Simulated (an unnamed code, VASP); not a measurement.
# Two plane-wave programs on Pb

```
CELL_PARAMETERS angstrom
3.02419 -1.72788 0.03751
3.02871 1.73572 0.02326
-2.04605 -0.02754 6.02592
ATOMIC_POSITIONS crystal
Pb 0.04459 0.16420 0.29549
Pb 0.95541 0.83580 0.70451
```

Alike in both runs: task single point; functional PBE; k mesh 14 × 14 × 8; occupations gaussian, width 0.1 eV; no spin polarisation.

|  | VASP | unnamed code |
| --- | --- | --- |
| version | VASP 6.6.1 | unnamed code |
| potentials or method | VASP PAW PBE potentials, release 64 (Pb_d) | scalar-relativistic, plane waves, PAW |
| plane-wave cutoff (eV) | 520 | 420 |
| valence electrons in the cell | 28 | 28 |

|  | VASP | unnamed code | unnamed code less VASP |
| --- | --- | --- | --- |
| gap on the k mesh at the Fermi level (eV) | none | none | - |
| pressure (GPa) | 5.0 | 5.1 | +0.06 |
| traceless stress, the component that is largest in VASP (GPa) | 2.61 | 2.60 | -0.006 |
| rms of the force components (eV/Å) | 0.784 | 0.781 | -0.0023 |

Atom by atom the forces differ by 0.002 eV/Å (rms over components). A gap of «none» marks a metal or a gap that the smearing closes.

Neither program's run includes spin-orbit coupling.

Cost of the runs:

- unnamed code: 44 s of wall time on 1 thread (processor not recorded), started by `dft run input.yaml --threads 1 --pin off --max-ram 1331MiB --backend cpu --events-out ev --progress --plain --runs-dir out`.

Each time is that of a single run on a shared host, so it is rough. A time includes anything else that the run computed. The unnamed code was a development build.
